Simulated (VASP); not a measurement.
# CdTe in VASP: further runs

CdTe is run at these levels: PBE, r2SCAN; tasks: single point.

Everything below comes from runs of VASP 6.6.1. Logs are shortened: lines on timing, memory, paths and dates and some standing lists are left out, and cuts for length are marked.

**1. The cell of the first run**

Symmetry: Imm2, No. 44, orthorhombic system. Conventional cell: a = 4.569 Å, b = 4.708 Å, c = 6.560 Å, α = 90.00°, β = 90.00°, γ = 90.00°. Cd (site symmetry mm2) has 4 Te at 2.84 to 2.85 Å within 3.7 Å. Within 3.7 Å of Te (site symmetry mm2) lie 4 Cd at 2.84 to 2.85 Å.

**2. Single point, PBE (shear xy strain +3.0%)**

File INCAR:

```
SYSTEM = CdTe
PREC = Accurate ; ENCUT = 520
EDIFF = 1E-6 ; ISMEAR = -1
SIGMA = 0.02 ; LREAL = .FALSE.
LASPH = .TRUE. ; NELM = 100
ALGO = Normal ; ISIF = 2
LWAVE = .FALSE. ; LCHARG = .TRUE.
GGA = PE ; LELF = .TRUE.
LVHAR = .TRUE. ; NBANDS = 16
```

File KPOINTS:

```
Automatic mesh
0
G
  6 6 6
  0 0 0
```

File POSCAR:

```
CdTe
1.0
    0.0491993267      3.2799551146      3.2799551146
    3.2799551146      0.0491993267      3.2799551146
    3.3291544413      3.3291544413      0.0000000000
Cd Te
1 1
Direct
    0.0029584760      0.0029584760     -0.0029584760
    0.2470415240      0.2470415240      0.2529584760
```

Potentials or basis: VASP PAW PBE potentials, release 64 (Cd, Te).

Started as:

```console
$ cat potpaw_PBE.64/Cd/POTCAR potpaw_PBE.64/Te/POTCAR > POTCAR
$ mpirun -np 1 vasp_std > vasp.out
```

OUTCAR:

```text
SYSTEM = CdTe
   PREC = Accurate
   ENCUT = 520
   EDIFF = 1E-6
   ISMEAR = -1
   LREAL = .FALSE.
   LASPH = .TRUE.
   NELM = 100
   ISIF = 2
   GGA = PE

 ion  position               nearest neighbor table
   1  0.003  0.003  0.997-   2 2.84   2 2.84   2 2.85   2 2.85
   2  0.247  0.247  0.253-   1 2.84   1 2.84   1 2.85   1 2.85

  LATTYP: Found a body centered orthorhombic cell.
 ALAT       =     4.5689786520
 B/A-ratio  =     1.0304568528
 C/A-ratio  =     1.4357498095

  Lattice vectors:

 A1 = (   3.2799551146,   0.0491993267,  -3.2799551146)
 A2 = (  -3.2799551146,  -0.0491993267,  -3.2799551146)
 A3 = (   0.0491993267,   3.2799551146,   3.2799551146)

Analysis of symmetry for initial positions (statically):
=====================================================================
 Subroutine PRICEL returns:
 Original cell was already a primitive cell.

 Routine SETGRP: Setting up the symmetry group for a
 body centered orthorhombic supercell.

 Subroutine GETGRP returns: Found  4 space group operations
 (whereof  4 operations were pure point group operations)
 out of a pool of  8 trial point group operations.

The static configuration has the point symmetry C_2v.

Analysis of symmetry for dynamics (positions and initial velocities):
=====================================================================
 Subroutine PRICEL returns:
 Original cell was already a primitive cell.

 Routine SETGRP: Setting up the symmetry group for a
 body centered orthorhombic supercell.

 Subroutine GETGRP returns: Found  4 space group operations
 (whereof  4 operations were pure point group operations)
 out of a pool of  8 trial point group operations.

The dynamic configuration has the point symmetry C_2v.

 Subroutine INISYM returns: Found  4 space group operations
 (whereof  4 operations are pure point group operations),
 and found     1 'primitive' translations

----------------------------------------------------------------------------------------

                                     Primitive cell

  volume of cell :      70.5563

  direct lattice vectors                    reciprocal lattice vectors
     0.049199327  3.279955115  3.279955115    -0.154762549  0.154762549  0.152441110
     3.279955115  0.049199327  3.279955115     0.154762549 -0.154762549  0.152441110
     3.329154441  3.329154441  0.000000000     0.150188286  0.150188286 -0.152441110

  length of vectors
     4.638817919  4.638817919  4.708135362     0.266723049  0.266723049  0.261440882

  position of ions in fractional coordinates (direct lattice)
     0.002958476  0.002958476  0.997041524
     0.247041524  0.247041524  0.252958476

  ion indices of the primitive-cell ions
   primitive index   ion index
                 1           1
                 2           2

----------------------------------------------------------------------------------------

 KPOINTS: Automatic mesh

Automatic generation of k-mesh.
 Grid dimensions read from file:
 generate k-points for:    6    6    6

 Generating k-lattice:

  Cartesian coordinates                     Fractional coordinates (reciprocal lattice)
    -0.025793758  0.025793758  0.025406852     0.166666667  0.000000000  0.000000000
     0.025793758 -0.025793758  0.025406852     0.000000000  0.166666667  0.000000000
     0.025031381  0.025031381 -0.025406852     0.000000000  0.000000000  0.166666667

  Length of vectors
     0.044453842  0.044453842  0.043573480

  Shift w.r.t. Gamma in fractional coordinates (k-lattice)
     0.000000000  0.000000000  0.000000000

 Subroutine IBZKPT returns following result:
 ===========================================

 Found     46 irreducible k-points:

 Following reciprocal coordinates:
            Coordinates               Weight
  0.000000  0.000000  0.000000      1.000000
  0.166667 -0.000000  0.000000      4.000000
  0.333333  0.000000  0.000000      4.000000
  0.500000  0.000000  0.000000      2.000000
  0.166667  0.166667  0.000000      2.000000
  0.333333  0.166667  0.000000      4.000000
[... 16 lines left out ...]
 -0.166667  0.333333  0.166667      4.000000
  0.500000  0.500000  0.166667      4.000000
 [... further k-points ...]
   k-points           NKPTS =     46   k-points in BZ     NKDIM =     46   number of bands    NBANDS=     16
   number of dos      NEDOS =    301   number of ions     NIONS =      2
   total plane-waves  NPLWV =  46656
   dimension x,y,z NGX =    36 NGY =   36 NGZ =   36
   dimension x,y,z NGXF=    72 NGYF=   72 NGZF=   72
   ions per type =               1   1
   NGX,Y,Z   is equivalent  to a cutoff of  12.90, 12.90, 12.71 a.u.
   NGXF,Y,Z  is equivalent  to a cutoff of  25.80, 25.80, 25.42 a.u.
 SYSTEM =  CdTe
   PREC   = accura    normal or accurate (medium, high low for compatibility)
   ISTART =      0    job   : 0-new  1-cont  2-samecut
   ICHARG =      2    charge: 1-file 2-atom 10-const
   ISPIN  =      1    spin polarized calculation?
   LNONCOLLINEAR =      F non collinear calculations
   LSORBIT =      F    spin-orbit coupling
   LASPH  =      T    aspherical Exc in radial PAW
   ENCUT  =  520.0 eV  38.22 Ry    6.18 a.u.   8.63  8.63  8.75*2*pi/ulx,y,z
   NELM   =    100;   NELMIN=  2; NELMDL= -5     # of ELM steps
   EDIFF  = 0.1E-05   stopping-criterion for ELM
   LREAL  =      F    real-space projection
   EDIFFG = 0.1E-04   stopping-criterion for IOM
   NSW    =      0    number of steps for IOM
   IBRION =     -1    ionic relax: 0-MD 1-quasi-New 2-CG
   NFREE  =      0    steps in history (QN), initial steepest desc. (CG)
   ISIF   =      2    stress and relaxation
   ISYM   =      2    0-nonsym 1-usesym 2-fastsym
   POTIM  = 0.5000    time-step for ionic-motion
   TEBEG  =    0.0;   TEEND  =   0.0 temperature during run
   PSTRESS=    0.0 pullay stress
   NELECT =      18.0000    total number of electrons
   NUPDOWN=      -1.0000    fix difference up-down
   EMIN   =  10.00;   EMAX   =-10.00  energy-range for DOS
   EFERMI =   0.00;   METHOD = LEGACY
   ISMEAR =    -1;   SIGMA  =   0.02  broadening in eV -4-tet -1-fermi 0-gaus
   EFERMI_NEDOS =   21; number of points for ismear=-14 and -15
   IALGO  =     38    algorithm
   IMIX   =      4    mixing-type and parameters
     AMIX     =   0.40;   BMIX     =  1.00
     AMIX_MAG =   1.60;   BMIX_MAG =  1.00
  volume/ion in A,a.u.               =      35.28       238.07
  Fermi-wavevector in a.u.,A,eV,Ry     =   1.038294  1.962091 14.667821  1.078054
  Thomas-Fermi vector in A             =   2.172772
   LORBIT       =      0    0 simple, 1 ext, 2 COOP (PROOUT), +10 PAW based schemes
   GGA     = PE    functional components
   LHFCALC =     F    Hartree Fock is set to
   AEXX    =    0.0000 exact exchange contribution
   IVDW    =     0    specifies the selected vdW correction
   LEPSILON=     F    determine dielectric tensor
   LRPA    =     F    only Hartree local field effects (RPA)
 non-spin polarized calculation
  energy-cutoff  :      520.00
  volume of cell :       70.56
 maximum number of plane-waves:      1926
 NGX is ok and might be reduce to    36
   NGX = 17   NGY = 17   NGZ = 17

 number of electron      18.0000000 magnetization

 Free energy of the ion-electron system (eV)
  ---------------------------------------------------
  ext. energy  EPLUGINS =         0.00000000
  ---------------------------------------------------
  free energy    TOTEN  =        -4.79602791 eV

  energy without entropy =       -4.79602791  energy(sigma->0) =       -4.79602791

 E-fermi :   2.3950     XC(G=0):  -8.4250

 val. band max:        2.1045633881   @ k =   0.0000   0.0000   0.0000
 cond. band min:       2.6853048845   @ k =   0.0000   0.0000   0.0000
 fundamental gap:      0.5807414964
 Fermi energy:         2.3950189010

 k-point     1 :       0.0000    0.0000    0.0000
  band No.  band energies     occupation
      1      -8.9426      2.00000
      2      -6.1451      2.00000
      3      -6.1430      2.00000
      4      -6.1399      2.00000
      5      -5.9093      2.00000
      6      -5.9087      2.00000
[... 8 lines left out ...]
     15      11.3149      0.00000
     16      11.3288      0.00000

 k-point     2 :       0.1667   -0.0000    0.0000
  band No.  band energies     occupation
      1      -8.8487      2.00000
      2      -6.1274      2.00000
      3      -6.1256      2.00000
      4      -6.0598      2.00000
      5      -5.9103      2.00000
      6      -5.9096      2.00000
[... 8 lines left out ...]
     15      10.4229      0.00000
     16      10.5266      0.00000

 k-point     3 :       0.3333    0.0000    0.0000
  band No.  band energies     occupation
      1      -8.6622      2.00000
      2      -6.0977      2.00000
      3      -6.0970      2.00000
      4      -5.9076      2.00000
      5      -5.9041      2.00000
      6      -5.7948      2.00000
[... 8 lines left out ...]
     15      10.7294      0.00000
     16      10.9934      0.00000

 k-point     4 :       0.5000    0.0000    0.0000
  band No.  band energies     occupation
      1      -8.5716      2.00000
      2      -6.0874      2.00000
      3      -6.0853      2.00000
      4      -5.9022      2.00000
      5      -5.8971      2.00000
      6      -5.5671      2.00000
[... 8 lines left out ...]
     15      12.1142      0.00000
     16      12.4026      0.00000
[... 324 lines left out ...]
 k-point    22 :      -0.3333    0.3333    0.1667
  band No.  band energies     occupation
      1      -8.4933      2.00000
      2      -6.0536      2.00000
      3      -6.0346      2.00000
      4      -5.9291      2.00000
      5      -5.9053      2.00000
      6      -5.4350      2.00000
[... 8 lines left out ...]
     15      12.3720      0.00000
     16      12.9910      0.00000

 k-point    23 :      -0.1667    0.3333    0.1667
  band No.  band energies     occupation
      1      -8.5465      2.00000
      2      -6.0587      2.00000
      3      -6.0499      2.00000
      4      -5.9453      2.00000
      5      -5.8956      2.00000
      6      -5.5957      2.00000
[... 8 lines left out ...]
     15      12.3542      0.00000
     16      13.5024      0.00000

 k-point    24 :       0.5000    0.5000    0.1667
  band No.  band energies     occupation
      1      -8.4991      2.00000
      2      -6.0296      2.00000
      3      -6.0205      2.00000
      4      -5.9670      2.00000
      5      -5.8883      2.00000
      6      -5.5047      2.00000
[... 8 lines left out ...]
     15      12.6645      0.00000
     16      13.3488      0.00000

 [... further k-points ...]
[... 5 lines left out ...]
  --------------------------------------------------------------------------------------
  -------------------------------------------------------------------------------------
  Total        0.5002263      0.5002263      0.4960959     -0.2478329      0.0000000      0.0000000
  in kB       11.3590268     11.3590268     11.2652349     -5.6277335      0.0000000      0.0000000
  external PRESSURE =      11.3277628 kB  Pullay stress =       0.0000000 kB

 VOLUME and BASIS-vectors are now :
 -----------------------------------------------------------------------------
  energy-cutoff  :      520.00
  volume of cell :       70.56
      direct lattice vectors                 reciprocal lattice vectors
     0.049199327  3.279955115  3.279955115    -0.154762549  0.154762549  0.152441110
     3.279955115  0.049199327  3.279955115     0.154762549 -0.154762549  0.152441110
     3.329154441  3.329154441  0.000000000     0.150188286  0.150188286 -0.152441110

 POSITION                                       TOTAL-FORCE (eV/Angst)
 -----------------------------------------------------------------------------------
      3.32915      3.32915      0.01941        -0.000000     -0.000000      0.003084
      1.66458      1.66458      1.62057         0.000000      0.000000     -0.003084
 -----------------------------------------------------------------------------------
    total drift:                               -0.000001     -0.000001     -0.000831

  FREE ENERGIE OF THE ION-ELECTRON SYSTEM (eV)
  ---------------------------------------------------
  free  energy   TOTEN  =        -4.7960279082 eV

  energy  without entropy=       -4.7960279053  energy(sigma->0) =       -4.79602791
```

It took 25 s on 1 thread of Intel Xeon Platinum 8559C (Emerald Rapids), shared host; peak memory 0.24 GiB.

What came out:

* Free energy: -4.7960 eV
* Pressure: 1.1 GPa
* Largest force: 0.003 eV/Å
* Band gap on the k mesh: 0.58 eV, direct

Forces on the atoms (eV/Å):
```
Cd   0.000  0.000  0.003
Te   0.000  0.000 -0.003
```

Caveat: the cell differs from its parent crystal (shear xy strain +3.0%); spin-orbit coupling is left out, which moves the levels of the heavy elements.

**3. Single point, PBE (uniaxial x strain +4.0%)**

File INCAR:

```
ALGO     = Normal         # electronic algorithm
EDIFF    = 1E-6           # SCF threshold, eV
ENCUT    = 500            # plane-wave cutoff, eV
GGA      = PE             # functional
GGA_COMPAT= F            
ISIF     = 2              # what is computed and relaxed
ISMEAR   = 0              # smearing method
LASPH    = T              # aspherical terms in the spheres
LCHARG   = F              # write CHGCAR
LREAL    = F              # projectors in reciprocal space
LWAVE    = F              # write WAVECAR
NBANDS   = 16             # bands
NELM     = 120            # most SCF steps
PREC     = Accurate       # precision mode
SIGMA    = 0.01           # smearing width, eV
```

File KPOINTS:

```
k-points
0
Gamma
  4 4 4
```

File POSCAR:

```
CdTe
1.0
    0.0000000000      3.2799551146      3.2799551146
    3.4111533192      0.0000000000      3.2799551146
    3.4111533192      3.2799551146      0.0000000000
Cd Te
1 1
Direct
    0.0000000000      0.0000000000      0.0000000000
    0.2500000000      0.2500000000      0.2500000000
```

Potentials or basis: VASP PAW PBE potentials, release 64 (Cd, Te).

Started as:

```console
$ cat potpaw_PBE.64/Cd/POTCAR potpaw_PBE.64/Te/POTCAR > POTCAR
$ mpirun -np 1 vasp_std > vasp.out
```

Run time: 9 s. Hardware: 1 thread of Intel Xeon 6975P-C (Granite Rapids), shared host; peak memory 0.2 GiB.

The run converged. Its results:

| Item | Value |
| --- | --- |
| Free energy | -4.7515 eV |
| Pressure | -0.2 GPa |
| Band gap on the k mesh | 0.48 eV, direct |

Stress tensor (GPa, compression positive):
```
-0.65  0.00  0.00
 0.00  0.06  0.00
 0.00  0.00  0.06
```

Levels at points of the mesh, in eV from the valence-band top:
```csv
k point,band 5,band 6,band 7,band 8,band 9,band 10,band 11,band 12,band 13,band 14
"(0.00, 0.00, 0.00)",-7.92,-7.92,-0.13,0.00,0.00,0.48,4.58,4.58,4.60,7.31
"(0.50, 0.00, 0.00)",-7.91,-7.63,-4.07,-0.80,-0.62,1.67,5.06,5.26,6.94,8.34
"(0.50, 0.50, 0.00)",-7.90,-7.49,-3.95,-1.74,-1.69,2.52,2.66,8.48,8.53,8.77
"(0.00, 0.50, 0.50)",-7.90,-7.55,-4.12,-1.56,-1.56,2.80,2.80,8.23,8.69,8.69
```

Caveat: the cell differs from its parent crystal (uniaxial x strain +4.0%); spin-orbit coupling is left out, which moves the levels of the heavy elements.

**4. Single point, PBE (strain along [111] -0.5%)**

File INCAR:

```
SYSTEM = CdTe
  PREC = Accurate
  ENCUT = 500
  EDIFF = 1E-6
  ISMEAR = 0
  SIGMA = 0.01
  LREAL = .FALSE.
  LASPH = .TRUE.
  NELM = 120
  ALGO = Normal
  ISIF = 2
  LWAVE = .FALSE.
  LCHARG = .FALSE.
  GGA = PE
  NBANDS = 16
  GGA_COMPAT = .FALSE.
```

File KPOINTS:

```
Automatic mesh
0
G
  4 4 4
  0 0 0
```

File POSCAR:

```
CdTe
1.0
   -0.0109331837      3.2690219309      3.2690219309
    3.2690219309     -0.0109331837      3.2690219309
    3.2690219309      3.2690219309     -0.0109331837
Cd Te
1 1
Direct
   -0.0003364828     -0.0003364828     -0.0003364828
    0.2503364828      0.2503364828      0.2503364828
```

Potentials or basis: VASP PAW PBE potentials, release 64 (Cd, Te).

Started as:

```console
$ cat potpaw_PBE.64/Cd/POTCAR potpaw_PBE.64/Te/POTCAR > POTCAR
$ mpirun -np 1 vasp_std > vasp.out
```

OUTCAR:

```text
SYSTEM = CdTe
   PREC = Accurate
   ENCUT = 500
   EDIFF = 1E-6
   ISMEAR = 0
   LREAL = .FALSE.
   LASPH = .TRUE.
   NELM = 120
   ISIF = 2
   GGA = PE

 ion  position               nearest neighbor table
   1  1.000  1.000  1.000-   2 2.83   2 2.84   2 2.84   2 2.84
   2  0.250  0.250  0.250-   1 2.83   1 2.84   1 2.84   1 2.84

  LATTYP: Found a trigonal (rhomboedric) cell.
 ALAT       =     4.6231080783
 COS(alpha) =     0.4966527407

  Lattice vectors:

[... 422 lines left out ...]

  FORCE on cell =-STRESS in cart. coord.  units (eV):
  Direction    XX          YY          ZZ          XY          YZ          ZX
  --------------------------------------------------------------------------------------
  -------------------------------------------------------------------------------------
  Total        0.6690611      0.6690611      0.6690611      0.0265104      0.0265104      0.0265104
  in kB       15.2658015     15.2658015     15.2658015      0.6048809      0.6048809      0.6048809
  external PRESSURE =      15.2658015 kB  Pullay stress =       0.0000000 kB

 VOLUME and BASIS-vectors are now :
 -----------------------------------------------------------------------------
  energy-cutoff  :      500.00
  volume of cell :       70.22
      direct lattice vectors                 reciprocal lattice vectors
    -0.010933184  3.269021931  3.269021931    -0.152185765  0.152696456  0.152696456
     3.269021931 -0.010933184  3.269021931     0.152696456 -0.152185765  0.152696456
     3.269021931  3.269021931 -0.010933184     0.152696456  0.152696456 -0.152185765

 POSITION                                       TOTAL-FORCE (eV/Angst)
 -----------------------------------------------------------------------------------
      6.52491      6.52491      6.52491         0.000029      0.000029      0.000029
      1.63397      1.63397      1.63397        -0.000029     -0.000029     -0.000029
 -----------------------------------------------------------------------------------
    total drift:                                0.000086      0.000086      0.000085

  FREE ENERGIE OF THE ION-ELECTRON SYSTEM (eV)
  ---------------------------------------------------
  free  energy   TOTEN  =        -4.7426867444 eV

  energy  without entropy=       -4.7426867444  energy(sigma->0) =       -4.74268674
```

Run time: 9.8 s. Hardware: 1 thread of Intel Xeon 6975P-C (Granite Rapids), shared host; peak memory 0.2 GiB.

Results:

```yaml
Free_energy: -4.7427 eV
Pressure: 1.5 GPa
Band_gap_on_the_k_mesh: 0.65 eV, direct
```

Stress tensor (GPa, compression positive):
```
1.53 0.06 0.06
0.06 1.53 0.06
0.06 0.06 1.53
```

Caveat: the cell differs from its parent crystal (strain along [111] -0.5%); spin-orbit coupling is left out, which moves the levels of the heavy elements.

(Continued in part 2 of 2.)
